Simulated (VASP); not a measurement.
# Na (C2/m) in VASP: single point with PBE

Aim: the single point of Na with PBE.

All numbers are computed with VASP 6.6.1; they aren't measurements. Logs are shortened: lines on timing, memory, paths and dates and some standing lists are left out, and cuts for length are marked.

### 1 The cell of the first run

The structure is monoclinic, space group C2/m (No. 12). The conventional cell has a = 3.954 Å, b = 6.090 Å, c = 3.626 Å, α = 90.00°, β = 122.82°, γ = 90.00°. Na (site symmetry 2/m) has 14 Na at 3.63 to 4.31 Å within 4.8 Å.

### 2 Single point, PBE

Input file INCAR:

```
PREC = Accurate
ENCUT = 520
EDIFF = 1E-7
ISMEAR = 0
SIGMA = 0.1
LREAL = False
LASPH = True
NELM = 60
ALGO = Fast
ISIF = 2
LWAVE = False
LCHARG = False
GGA = PE
NBANDS = 10
```

Input file KPOINTS:

```
regular mesh
0
Gamma
  12 12 12
```

Input file POSCAR:

```
Na
1.0
    1.9744535462     -3.0452257034     -0.1033359813
    1.9744535462      3.0452257034     -0.1033359813
   -1.8271302826      0.0000000000      3.1465017186
Na
1
Direct
    0.0000000000      0.0000000000      0.5000000000
```

Potentials or basis: VASP PAW PBE potentials, release 64 (Na_pv).

Run with:

```sh
cat potpaw_PBE.64/Na_pv/POTCAR > POTCAR
mpirun -np 1 vasp_std > vasp.out
```

OUTCAR:

```text
PREC = Accurate
   ENCUT = 520
   EDIFF = 1E-7
   ISMEAR = 0
   LREAL = False
   LASPH = True
   NELM = 60
   ISIF = 2
   GGA = PE

 ion  position               nearest neighbor table
   1  0.000  0.000  0.500-

  Warning from LATTYP: Got some problem with cell dimensions!
  Tried to take original basis but could not verify dimensions!
  LATTYP: Found a base centered monoclinic cell.
 ALAT       =     3.9543116373
 B/A-ratio  =     1.5402052153
 C/A-ratio  =     0.9168572729
 COS(beta)  =    -0.5420508694

  Lattice vectors:

 A1 = (  -1.9744535462,   3.0452257034,   0.1033359813)
 A2 = (  -1.9744535462,  -3.0452257034,   0.1033359813)
 A3 = (   2.1217768098,   0.0000000000,   2.9398297560)

Analysis of symmetry for initial positions (statically):
=====================================================================
 Subroutine PRICEL returns:
 Original cell was already a primitive cell.

 Routine SETGRP: Setting up the symmetry group for a
 base centered monoclinic supercell.

 Subroutine GETGRP returns: Found  4 space group operations
 (whereof  4 operations were pure point group operations)
 out of a pool of  4 trial point group operations.

The static configuration has the point symmetry C_2h.

Analysis of symmetry for dynamics (positions and initial velocities):
=====================================================================
 Subroutine PRICEL returns:
 Original cell was already a primitive cell.

 Routine SETGRP: Setting up the symmetry group for a
 base centered monoclinic supercell.

 Subroutine GETGRP returns: Found  4 space group operations
 (whereof  4 operations were pure point group operations)
 out of a pool of  4 trial point group operations.

The dynamic configuration has the point symmetry C_2h.

 Subroutine INISYM returns: Found  4 space group operations
 (whereof  4 operations are pure point group operations),
 and found     1 'primitive' translations

----------------------------------------------------------------------------------------

                                     Primitive cell

  volume of cell :      36.6877

  direct lattice vectors                    reciprocal lattice vectors
     1.974453546 -3.045225703 -0.103335981     0.261171921 -0.164191442  0.151658943
     1.974453546  3.045225703 -0.103335981     0.261171921  0.164191442  0.151658943
    -1.827130283  0.000000000  3.146501719     0.017154579  0.000000000  0.327774698

  length of vectors
     3.630777426  3.630777426  3.638526918     0.343758690  0.343758690  0.328223297

  position of ions in fractional coordinates (direct lattice)
     0.000000000  0.000000000  0.500000000

  ion indices of the primitive-cell ions
   primitive index   ion index
                 1           1

----------------------------------------------------------------------------------------

 KPOINTS: regular mesh

Automatic generation of k-mesh.
 Grid dimensions read from file:
 generate k-points for:   12   12   12

 Generating k-lattice:

  Cartesian coordinates                     Fractional coordinates (reciprocal lattice)
     0.021764327 -0.013682620  0.012638245     0.083333333  0.000000000  0.000000000
     0.021764327  0.013682620  0.012638245     0.000000000  0.083333333  0.000000000
     0.001429548  0.000000000  0.027314558     0.000000000  0.000000000  0.083333333

  Length of vectors
     0.028646558  0.028646558  0.027351941

  Shift w.r.t. Gamma in fractional coordinates (k-lattice)
     0.000000000  0.000000000  0.000000000

 Subroutine IBZKPT returns following result:
 ===========================================

 Found    476 irreducible k-points:

 Following reciprocal coordinates:
            Coordinates               Weight
  0.000000  0.000000  0.000000      1.000000
  0.083333  0.000000  0.000000      4.000000
  0.166667  0.000000  0.000000      4.000000
  0.250000 -0.000000  0.000000      4.000000
  0.333333  0.000000  0.000000      4.000000
  0.416667 -0.000000  0.000000      4.000000
[... 16 lines left out ...]
  0.500000  0.166667  0.000000      4.000000
 -0.416667  0.166667 -0.000000      4.000000
 [... further k-points ...]
   k-points           NKPTS =    476   k-points in BZ     NKDIM =    476   number of bands    NBANDS=     10
   number of dos      NEDOS =    301   number of ions     NIONS =      1
   total plane-waves  NPLWV =  21952
   dimension x,y,z NGX =    28 NGY =   28 NGZ =   28
   dimension x,y,z NGXF=    56 NGYF=   56 NGZF=   56
   ions per type =               1
   NGX,Y,Z   is equivalent  to a cutoff of  12.82, 12.82, 12.79 a.u.
   NGXF,Y,Z  is equivalent  to a cutoff of  25.64, 25.64, 25.59 a.u.
 SYSTEM =  unknown system
   PREC   = accura    normal or accurate (medium, high low for compatibility)
   ISTART =      0    job   : 0-new  1-cont  2-samecut
   ICHARG =      2    charge: 1-file 2-atom 10-const
   ISPIN  =      1    spin polarized calculation?
   LNONCOLLINEAR =      F non collinear calculations
   LSORBIT =      F    spin-orbit coupling
   LASPH  =      T    aspherical Exc in radial PAW
   ENCUT  =  520.0 eV  38.22 Ry    6.18 a.u.   6.75  6.75  6.77*2*pi/ulx,y,z
   NELM   =     60;   NELMIN=  2; NELMDL= -5     # of ELM steps
   EDIFF  = 0.1E-06   stopping-criterion for ELM
   LREAL  =      F    real-space projection
   EDIFFG = 0.1E-05   stopping-criterion for IOM
   NSW    =      0    number of steps for IOM
   IBRION =     -1    ionic relax: 0-MD 1-quasi-New 2-CG
   NFREE  =      0    steps in history (QN), initial steepest desc. (CG)
   ISIF   =      2    stress and relaxation
   ISYM   =      2    0-nonsym 1-usesym 2-fastsym
   POTIM  = 0.5000    time-step for ionic-motion
   TEBEG  =    0.0;   TEEND  =   0.0 temperature during run
   PSTRESS=    0.0 pullay stress
   NELECT =       7.0000    total number of electrons
   NUPDOWN=      -1.0000    fix difference up-down
   EMIN   =  10.00;   EMAX   =-10.00  energy-range for DOS
   EFERMI =   0.00;   METHOD = LEGACY
   ISMEAR =     0;   SIGMA  =   0.10  broadening in eV -4-tet -1-fermi 0-gaus
   EFERMI_NEDOS =   21; number of points for ismear=-14 and -15
   IALGO  =     68    algorithm
   IMIX   =      4    mixing-type and parameters
     AMIX     =   0.40;   BMIX     =  1.00
     AMIX_MAG =   1.60;   BMIX_MAG =  1.00
  volume/ion in A,a.u.               =      36.69       247.58
  Fermi-wavevector in a.u.,A,eV,Ry     =   0.942469  1.781009 12.085351  0.888248
  Thomas-Fermi vector in A             =   2.070082
   LORBIT       =      0    0 simple, 1 ext, 2 COOP (PROOUT), +10 PAW based schemes
   GGA     = PE    functional components
   LHFCALC =     F    Hartree Fock is set to
   AEXX    =    0.0000 exact exchange contribution
   IVDW    =     0    specifies the selected vdW correction
   LEPSILON=     F    determine dielectric tensor
   LRPA    =     F    only Hartree local field effects (RPA)
 non-spin polarized calculation
 RMM-DIIS sequential band-by-band and
 Gauss-broadening in eV      SIGMA  =   0.10
  energy-cutoff  :      520.00
  volume of cell :       36.69
 maximum number of plane-waves:      1008
   NGX = 13   NGY = 13   NGZ = 13

 number of electron       6.9999994 magnetization

 Free energy of the ion-electron system (eV)
  ---------------------------------------------------
  ext. energy  EPLUGINS =         0.00000000
  ---------------------------------------------------
  free energy    TOTEN  =        -1.31114160 eV

  energy without entropy =       -1.30892295  energy(sigma->0) =       -1.31003228

 E-fermi :   0.3394     XC(G=0):  -6.5292

 val. band max:        0.3327505167   @ k =  -0.4167   0.4167   0.1667
 cond. band min:       0.3538490966   @ k =   0.3333   0.0833   0.5000
 fundamental gap:      0.0210985800
 Fermi energy:         0.3393943551

 k-point     1 :       0.0000    0.0000    0.0000
  band No.  band energies     occupation
      1     -24.5363      2.00000
      2     -24.5354      2.00000
      3     -24.5353      2.00000
      4      -2.9410      2.00000
      5      11.3145      0.00000
      6      12.5296      0.00000
      7      12.6666      0.00000
      8      12.6756      0.00000
      9      12.9506      0.00000
     10      12.9659      0.00000

 k-point     2 :       0.0833    0.0000    0.0000
  band No.  band energies     occupation
      1     -24.5385      2.00000
      2     -24.5362      2.00000
      3     -24.5357      2.00000
      4      -2.8133      2.00000
      5      10.7508      0.00000
      6      11.0218      0.00000
      7      11.8503      0.00000
      8      11.9515      0.00000
      9      13.0167      0.00000
     10      13.7337      0.00000

 k-point     3 :       0.1667    0.0000    0.0000
  band No.  band energies     occupation
      1     -24.5453      2.00000
      2     -24.5386      2.00000
      3     -24.5361      2.00000
      4      -2.4322      2.00000
      5       8.8214      0.00000
      6       9.9192      0.00000
      7      10.9303      0.00000
      8      11.0044      0.00000
      9      12.3562      0.00000
     10      14.1765      0.00000

 k-point     4 :       0.2500   -0.0000    0.0000
  band No.  band energies     occupation
      1     -24.5546      2.00000
      2     -24.5419      2.00000
      3     -24.5364      2.00000
      4      -1.8033      2.00000
      5       6.7164      0.00000
      6       9.2131      0.00000
      7      10.1991      0.00000
      8      10.2500      0.00000
      9      11.6726      0.00000
     10      14.5931      0.00000

 k-point     5 :       0.3333    0.0000    0.0000
  band No.  band energies     occupation
      1     -24.5639      2.00000
      2     -24.5452      2.00000
      3     -24.5368      2.00000
      4      -0.9357      2.00000
      5       4.7875      0.00000
      6       8.6904      0.00000
      7       9.6607      0.00000
      8       9.7353      0.00000
      9      11.0982      0.00000
     10      15.1601      0.00000

 k-point     6 :       0.4167   -0.0000    0.0000
  band No.  band energies     occupation
      1     -24.5706      2.00000
      2     -24.5476      2.00000
      3     -24.5370      2.00000
      4       0.1561      1.99047
      5       3.0589      0.00000
      6       8.3704      0.00000
      7       9.3364      0.00000
      8       9.4361      0.00000
      9      10.7226      0.00000
     10      15.8943      0.00000
[... 183 lines left out ...]
 k-point    21 :       0.3333    0.1667    0.0000
  band No.  band energies     occupation
      1     -24.5690      2.00000
      2     -24.5496      2.00000
      3     -24.5400      2.00000
      4       0.5960      0.00029
      5       3.2315      0.00000
      6       5.8333      0.00000
      7       8.5465      0.00000
      8      10.9113      0.00000
      9      13.1607      0.00000
     10      14.2016      0.00000

 k-point    22 :       0.4167    0.1667    0.0000
  band No.  band energies     occupation
      1     -24.5698      2.00000
      2     -24.5513      2.00000
      3     -24.5398      2.00000
      4       1.5426      0.00000
      5       2.1147      0.00000
      6       5.6250      0.00000
      7       8.5569      0.00000
      8      10.7316      0.00000
      9      13.5054      0.00000
     10      14.7818      0.00000

 k-point    23 :       0.5000    0.1667    0.0000
  band No.  band energies     occupation
      1     -24.5678      2.00000
      2     -24.5503      2.00000
      3     -24.5392      2.00000
      4       0.3902      0.47274
      5       3.4959      0.00000
      6       5.6702      0.00000
      7       8.7941      0.00000
      8      10.7621      0.00000
      9      13.8179      0.00000
     10      15.2254      0.00000

 k-point    24 :      -0.4167    0.1667   -0.0000
  band No.  band energies     occupation
      1     -24.5633      2.00000
      2     -24.5470      2.00000
      3     -24.5384      2.00000
      4      -0.6750      2.00000
      5       5.1033      0.00000
      6       6.0552      0.00000
      7       9.2528      0.00000
      8      11.0030      0.00000
      9      14.0687      0.00000
     10      14.6345      0.00000

 [... further k-points ...]

------------------------ aborting loop because EDIFF is reached ----------------------------------------

  FORCE on cell =-STRESS in cart. coord.  units (eV):
  Direction    XX          YY          ZZ          XY          YZ          ZX
  --------------------------------------------------------------------------------------
  -------------------------------------------------------------------------------------
  Total        0.0111472      0.0126936      0.0103243      0.0000000      0.0000000      0.0043598
  in kB        0.4868051      0.5543368      0.4508702      0.0000000      0.0000000      0.1903944
  external PRESSURE =       0.4973374 kB  Pullay stress =       0.0000000 kB

 VOLUME and BASIS-vectors are now :
 -----------------------------------------------------------------------------
  energy-cutoff  :      520.00
  volume of cell :       36.69
      direct lattice vectors                 reciprocal lattice vectors
     1.974453546 -3.045225703 -0.103335981     0.261171921 -0.164191442  0.151658943
     1.974453546  3.045225703 -0.103335981     0.261171921  0.164191442  0.151658943
    -1.827130283  0.000000000  3.146501719     0.017154579  0.000000000  0.327774698

 POSITION                                       TOTAL-FORCE (eV/Angst)
 -----------------------------------------------------------------------------------
     -0.91357      0.00000      1.57325         0.000000      0.000000      0.000000
 -----------------------------------------------------------------------------------
    total drift:                               -0.000000      0.000000      0.000000

  FREE ENERGIE OF THE ION-ELECTRON SYSTEM (eV)
  ---------------------------------------------------
  free  energy   TOTEN  =        -1.3111416039 eV

  energy  without entropy=       -1.3089229548  energy(sigma->0) =       -1.31003228
```

It took 3.5 min on 1 thread of Oxide Virtual Turin-like, shared host; peak memory 0.22 GiB.

What came out:

```
Free energy            : -1.3111 eV
Pressure               : 0.0 GPa
Band gap on the k mesh : zero (an odd number of electrons rules out a gap without spin polarisation)
```

The gap in the log of VASP goes by the Fermi energy; the results here count the filled bands.